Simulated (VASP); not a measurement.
# Al in VASP: single point with PBE+D3(BJ)

Aim: the single point of Al with PBE+D3(BJ).

Everything below comes from runs of VASP 6.6.1. Logs are shortened: lines on timing, memory, paths and dates and some standing lists are left out, and cuts for length are marked.

### Step 1. The cell of the first run

The cell holds a slab with vacuum, 8 atoms: a = 3.941 Å, b = 3.941 Å, c = 29.940 Å, α = 90.00°, β = 90.00°, γ = 90.00°.

### Step 2. Single point, PBE+D3(BJ)

INCAR reads:

```
PREC = Accurate
ENCUT = 400
EDIFF = 1E-6
ISMEAR = 1
SIGMA = 0.1
LREAL = F
LASPH = T
NELM = 120
ALGO = Normal
ISIF = 2
LWAVE = F
LCHARG = F
LDIPOL = T
IDIPOL = 3
DIPOL = 0.5 0.5 0.695
GGA = PE
IVDW = 12
NBANDS = 22
GGA_COMPAT = F
NELMDL = -8
```

KPOINTS reads:

```
regular mesh
0
Gamma
  8 8 1
```

POSCAR reads:

```
Al
1.0
    3.9414296023      0.0000000000      0.0000000000
    0.0000000000      3.9414296023      0.0000000000
    0.0000000000      0.0000000000     29.9404672720
Al
8
Direct
    0.0000000000      0.0000000000      0.5868983276
    0.5000000000      0.5000000000      0.5966203494
    0.5000000000      0.0000000000      0.6617126690
    0.0000000000      0.5000000000      0.6617126690
    0.0000000000      0.0000000000      0.7294306274
    0.5000000000      0.5000000000      0.7300168045
    0.5000000000      0.0000000000      0.7985243383
    0.0000000000      0.5000000000      0.7985243383
```

Potentials or basis: VASP PAW PBE potentials, release 64 (Al).

On the command line:

```
$ cat potpaw_PBE.64/Al/POTCAR > POTCAR
$ mpirun -np 1 vasp_std > vasp.out
```

OUTCAR:

```text
PREC = Accurate
   ENCUT = 400
   EDIFF = 1E-6
   ISMEAR = 1
   LREAL = F
   LASPH = T
   NELM = 120
   ISIF = 2
   GGA = PE
   IVDW = 12
   NELMDL = -8
 IVDW          = 12

 ion  position               nearest neighbor table
   1  0.000  0.000  0.587-   2 2.80   2 2.80   2 2.80   2 2.80   4 2.98   4 2.98   3 2.98   3 2.98

   2  0.500  0.500  0.597-   3 2.77   4 2.77   3 2.77   4 2.77   1 2.80   1 2.80   1 2.80   1 2.80

   3  0.500  0.000  0.662-   2 2.77   2 2.77   4 2.79   4 2.79   4 2.79   4 2.79   5 2.83   5 2.83
                             6 2.84   6 2.84   1 2.98   1 2.98
   4  0.000  0.500  0.662-   2 2.77   2 2.77   3 2.79   3 2.79   3 2.79   3 2.79   5 2.83   5 2.83
                             6 2.84   6 2.84   1 2.98   1 2.98
   5  0.000  0.000  0.729-   6 2.79   6 2.79   6 2.79   6 2.79   4 2.83   3 2.83   3 2.83   4 2.83
                             7 2.86   8 2.86   7 2.86   8 2.86
   6  0.500  0.500  0.730-   5 2.79   5 2.79   5 2.79   5 2.79   4 2.84   4 2.84   3 2.84   3 2.84
                             7 2.84   8 2.84   8 2.84   7 2.84
   7  0.500  0.000  0.799-   8 2.79   8 2.79   8 2.79   8 2.79   6 2.84   6 2.84   5 2.86   5 2.86

   8  0.000  0.500  0.799-   7 2.79   7 2.79   7 2.79   7 2.79   6 2.84   6 2.84   5 2.86   5 2.86

  LATTYP: Found a simple tetragonal cell.
 ALAT       =     3.9414296023
 C/A-ratio  =     7.5963470855

  Lattice vectors:

 A1 = (   3.9414296023,   0.0000000000,   0.0000000000)
 A2 = (   0.0000000000,   3.9414296023,   0.0000000000)
 A3 = (   0.0000000000,   0.0000000000,  29.9404672720)

Analysis of symmetry for initial positions (statically):
=====================================================================
 Subroutine PRICEL returns:
 Original cell was already a primitive cell.

 Routine SETGRP: Setting up the symmetry group for a
 simple tetragonal supercell.

 Subroutine GETGRP returns: Found  8 space group operations
 (whereof  8 operations were pure point group operations)
 out of a pool of 16 trial point group operations.

The static configuration has the point symmetry C_4v.

Analysis of symmetry for dynamics (positions and initial velocities):
=====================================================================
 Subroutine PRICEL returns:
 Original cell was already a primitive cell.

 Routine SETGRP: Setting up the symmetry group for a
 simple tetragonal supercell.

 Subroutine GETGRP returns: Found  8 space group operations
 (whereof  8 operations were pure point group operations)
 out of a pool of 16 trial point group operations.

The dynamic configuration has the point symmetry C_4v.

 Subroutine INISYM returns: Found  8 space group operations
 (whereof  8 operations are pure point group operations),
 and found     1 'primitive' translations

----------------------------------------------------------------------------------------

                                     Primitive cell

  volume of cell :     465.1212

  direct lattice vectors                    reciprocal lattice vectors
     3.941429602  0.000000000  0.000000000     0.253715048  0.000000000  0.000000000
     0.000000000  3.941429602  0.000000000     0.000000000  0.253715048  0.000000000
     0.000000000  0.000000000 29.940467272     0.000000000  0.000000000  0.033399612

  length of vectors
     3.941429602  3.941429602 29.940467272     0.253715048  0.253715048  0.033399612

  position of ions in fractional coordinates (direct lattice)
     0.000000000  0.000000000  0.586898328
     0.500000000  0.500000000  0.596620349
     0.500000000  0.000000000  0.661712669
     0.000000000  0.500000000  0.661712669
     0.000000000  0.000000000  0.729430627
     0.500000000  0.500000000  0.730016804
     0.500000000  0.000000000  0.798524338
     0.000000000  0.500000000  0.798524338

  ion indices of the primitive-cell ions
   primitive index   ion index
                 1           1
                 2           2
                 3           3
                 4           4
                 5           5
                 6           6
                 7           7
                 8           8

----------------------------------------------------------------------------------------

 KPOINTS: regular mesh

Automatic generation of k-mesh.
 Grid dimensions read from file:
 generate k-points for:    8    8    1

 Generating k-lattice:

  Cartesian coordinates                     Fractional coordinates (reciprocal lattice)
     0.031714381  0.000000000  0.000000000     0.125000000  0.000000000  0.000000000
     0.000000000  0.031714381  0.000000000     0.000000000  0.125000000  0.000000000
     0.000000000  0.000000000  0.033399612     0.000000000  0.000000000  1.000000000

  Length of vectors
     0.031714381  0.031714381  0.033399612

  Shift w.r.t. Gamma in fractional coordinates (k-lattice)
     0.000000000  0.000000000  0.000000000

 Subroutine IBZKPT returns following result:
 ===========================================

 Found     15 irreducible k-points:

 Following reciprocal coordinates:
            Coordinates               Weight
  0.000000  0.000000  0.000000      1.000000
  0.125000  0.000000  0.000000      4.000000
  0.250000  0.000000  0.000000      4.000000
  0.375000  0.000000  0.000000      4.000000
  0.500000  0.000000  0.000000      2.000000
  0.125000  0.125000  0.000000      4.000000
  0.250000  0.125000  0.000000      8.000000
  0.375000  0.125000  0.000000      8.000000
  0.500000  0.125000  0.000000      4.000000
  0.250000  0.250000  0.000000      4.000000
  0.375000  0.250000  0.000000      8.000000
  0.500000  0.250000  0.000000      4.000000
  0.375000  0.375000  0.000000      4.000000
  0.500000  0.375000  0.000000      4.000000
  0.500000  0.500000  0.000000      1.000000
   k-points           NKPTS =     15   k-points in BZ     NKDIM =     15   number of bands    NBANDS=     22
   number of dos      NEDOS =    301   number of ions     NIONS =      8
   total plane-waves  NPLWV = 153664
   dimension x,y,z NGX =    28 NGY =   28 NGZ =  196
   dimension x,y,z NGXF=    56 NGYF=   56 NGZF=  392
   ions per type =               8
   NGX,Y,Z   is equivalent  to a cutoff of  11.81, 11.81, 10.88 a.u.
   NGXF,Y,Z  is equivalent  to a cutoff of  23.62, 23.62, 21.77 a.u.
 SYSTEM =  unknown system
   PREC   = accura    normal or accurate (medium, high low for compatibility)
   ISTART =      0    job   : 0-new  1-cont  2-samecut
   ICHARG =      2    charge: 1-file 2-atom 10-const
   ISPIN  =      1    spin polarized calculation?
   LNONCOLLINEAR =      F non collinear calculations
   LSORBIT =      F    spin-orbit coupling
   LASPH  =      T    aspherical Exc in radial PAW
   ENCUT  =  400.0 eV  29.40 Ry    5.42 a.u.   6.43  6.43 48.83*2*pi/ulx,y,z
   NELM   =    120;   NELMIN=  2; NELMDL= -8     # of ELM steps
   EDIFF  = 0.1E-05   stopping-criterion for ELM
   LREAL  =      F    real-space projection
   EDIFFG = 0.1E-04   stopping-criterion for IOM
   NSW    =      0    number of steps for IOM
   IBRION =     -1    ionic relax: 0-MD 1-quasi-New 2-CG
   NFREE  =      0    steps in history (QN), initial steepest desc. (CG)
   ISIF   =      2    stress and relaxation
   ISYM   =      2    0-nonsym 1-usesym 2-fastsym
   POTIM  = 0.5000    time-step for ionic-motion
   TEBEG  =    0.0;   TEEND  =   0.0 temperature during run
   PSTRESS=    0.0 pullay stress
   NELECT =      24.0000    total number of electrons
   NUPDOWN=      -1.0000    fix difference up-down
   EMIN   =  10.00;   EMAX   =-10.00  energy-range for DOS
   EFERMI =   0.00;   METHOD = LEGACY
   ISMEAR =     1;   SIGMA  =   0.10  broadening in eV -4-tet -1-fermi 0-gaus
   EFERMI_NEDOS =   21; number of points for ismear=-14 and -15
   IALGO  =     38    algorithm
   IMIX   =      4    mixing-type and parameters
     AMIX     =   0.40;   BMIX     =  1.00
     AMIX_MAG =   1.60;   BMIX_MAG =  1.00
  volume/ion in A,a.u.               =      58.14       392.35
  Fermi-wavevector in a.u.,A,eV,Ry     =   0.609476  1.151742  5.054032  0.371461
  Thomas-Fermi vector in A             =   1.664685
   LORBIT       =      0    0 simple, 1 ext, 2 COOP (PROOUT), +10 PAW based schemes
   GGA     = PE    functional components
   LHFCALC =     F    Hartree Fock is set to
   AEXX    =    0.0000 exact exchange contribution
   IVDW    =    12    specifies the selected vdW correction
   LEPSILON=     F    determine dielectric tensor
   LRPA    =     F    only Hartree local field effects (RPA)
 non-spin polarized calculation
 Methfessel and Paxton  Order N= 1 SIGMA  =   0.10
  energy-cutoff  :      400.00
  volume of cell :      465.12
 maximum number of plane-waves:      8497
 NGX is ok and might be reduce to    28

 dipolmoment           0.000000      0.000000     -0.045484 electrons x Angstroem

 number of electron      24.0000001 magnetization

 dipolmoment           0.000000      0.000000      0.003314 electrons x Angstroem

 Free energy of the ion-electron system (eV)
  ---------------------------------------------------
  ext. energy  EPLUGINS =         0.00000000
  ---------------------------------------------------
  free energy    TOTEN  =       -28.08429152 eV

  energy without entropy =      -28.08007616  energy(sigma->0) =      -28.08288640

 E-fermi :  -0.7349     XC(G=0):  -3.5104

 val. band max:       -0.7839537990   @ k =   0.5000   0.0000   0.0000
 cond. band min:      -0.7310086290   @ k =   0.5000   0.2500   0.0000
 fundamental gap:      0.0529451700
 Fermi energy:        -0.7349126083

 k-point     1 :       0.0000    0.0000    0.0000
  band No.  band energies     occupation
      1     -11.5367      2.00000
      2     -10.1611      2.00000
      3      -8.1179      2.00000
      4      -5.3607      2.00000
      5      -3.0384      2.00000
      6      -3.0051      2.00000
[... 14 lines left out ...]
     21       2.7491      0.00000
     22       3.3426      0.00000
[... 327 lines left out ...]
  band No.  band energies     occupation
      1      -6.9599      2.00000
      2      -6.8733      2.00000
      3      -6.8733      2.00000
      4      -6.7803      2.00000
      5      -5.6085      2.00000
      6      -5.5130      2.00000
[... 14 lines left out ...]
     21       4.7526      0.00000
     22       5.0108      0.00000

------------------------ aborting loop because EDIFF is reached ----------------------------------------

 vacuum level on the upper side and lower side of the slab       (xc-potential included)        -0.013        -0.049

 Edisp (eV)   -2.00235

 E8    (eV) :    -0.9321

  FORCE on cell =-STRESS in cart. coord.  units (eV):
  Direction    XX          YY          ZZ          XY          YZ          ZX
  --------------------------------------------------------------------------------------
  -------------------------------------------------------------------------------------
  Total      -1.41025    -1.41025    -1.32141     0.00000     0.00000     0.00000
  in kB      -4.85782    -4.85782    -4.55178     0.00000     0.00000     0.00000
  external pressure =       -4.76 kB  Pullay stress =        0.00 kB

 VOLUME and BASIS-vectors are now :
 -----------------------------------------------------------------------------
  energy-cutoff  :      400.00
  volume of cell :      465.12
      direct lattice vectors                 reciprocal lattice vectors
     3.941429602  0.000000000  0.000000000     0.253715048  0.000000000  0.000000000
     0.000000000  3.941429602  0.000000000     0.000000000  0.253715048  0.000000000
     0.000000000  0.000000000 29.940467272     0.000000000  0.000000000  0.033399612

 POSITION                                       TOTAL-FORCE (eV/Angst)
 -----------------------------------------------------------------------------------
      0.00000      0.00000     17.57201        -0.000000      0.000000      0.441618
      1.97071      1.97071     17.86309         0.000000      0.000000     -0.270475
      1.97071      0.00000     19.81199         0.000000      0.000000      0.043889
      0.00000      1.97071     19.81199         0.000000     -0.000000      0.043889
      0.00000      0.00000     21.83949         0.000000      0.000000     -0.050748
      1.97071      1.97071     21.85704         0.000000      0.000000     -0.058012
      1.97071      0.00000     23.90819         0.000000     -0.000000     -0.075080
      0.00000      1.97071     23.90819         0.000000      0.000000     -0.075080
 -----------------------------------------------------------------------------------
    total drift:                               -0.000000     -0.000000      0.000024

  FREE ENERGIE OF THE ION-ELECTRON SYSTEM (eV)
  ---------------------------------------------------
  free  energy   TOTEN  =       -30.0866450418 eV

  energy  without entropy=      -30.0824296821  energy(sigma->0) =      -30.08523992

 vacuum level on the upper side and lower side of the slab         3.407         3.372
```

Run time: 7.6 min. Hardware: 1 thread of Intel Xeon 8481C, shared host; peak memory 0.41 GiB.

Results:

```yaml
Free_energy: -30.0866 eV
Largest_force: 0.442 eV/Å
Band_gap_on_the_k_mesh: zero (bands 12 and 13 overlap by 2.08 eV)
Dispersion_energy_per_atom: -0.250 eV
```

Forces in eV/Å, atoms in the order of the input:
```
Al   0.000  0.000  0.442
Al   0.000  0.000 -0.270
Al   0.000  0.000  0.044
Al   0.000  0.000  0.044
Al   0.000  0.000 -0.051
Al   0.000  0.000 -0.058
Al   0.000  0.000 -0.075
Al   0.000  0.000 -0.075
```

The gap in the log of VASP goes by the Fermi energy; the results here count the filled bands.